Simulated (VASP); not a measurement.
Set up this calculation in VASP 6.6.1, as the native input.

```yaml
Task: single point
Functional: PBE
Potentials_or_basis: VASP PAW PBE potentials, release 64 (Ga_d, Si)
Cutoff: 520 eV
k_mesh: 12 × 12 × 18
Occupations: gaussian, width 0.1 eV
Spin: no spin polarisation
Dipole_correction: no
Further_INCAR_settings: ALGO = Fast; EDIFF = 1e-06; NBANDS = 22
```

The structure of Ga2Si lies in POSCAR:

```
Ga2Si
1.0
    4.7962979696      0.0000000000      0.0000000000
   -2.3981489848      4.1537158858      0.0000000000
    0.0000000000      0.0000000000      2.6846826784
Ga Si
2 1
Direct
    0.3333333333      0.6666666667      0.5000000000
    0.6666666667      0.3333333333      0.5000000000
    0.0000000000      0.0000000000      0.0000000000
```

One way to write it, as run:

INCAR

```
  ALGO = Fast
  EDIFF = 1E-6
  ENCUT = 520
  GGA = PE
  ISIF = 2
  ISMEAR = 0
  LASPH = T
  LCHARG = F
  LREAL = F
  LWAVE = F
  NBANDS = 22
  NELM = 100
  PREC = Accurate
  SIGMA = 0.1
```

KPOINTS

```
k-points
0
Gamma
  12 12 18
```

Potentials or basis: VASP PAW PBE potentials, release 64 (Ga_d, Si).

Run with:

```sh
$ cat potpaw_PBE.64/Ga_d/POTCAR potpaw_PBE.64/Si/POTCAR > POTCAR
$ mpirun -np 1 vasp_std > vasp.out
```

It gave:

```
Pressure               : 0.1 GPa
Band gap on the k mesh : zero (bands 15 and 16 overlap by 5.57 eV)
```

Run time: 2.5 min on 1 thread of Intel(R) Xeon(R) Platinum 8488C (Sapphire Rapids) (shared host), peak memory 0.31 GiB.
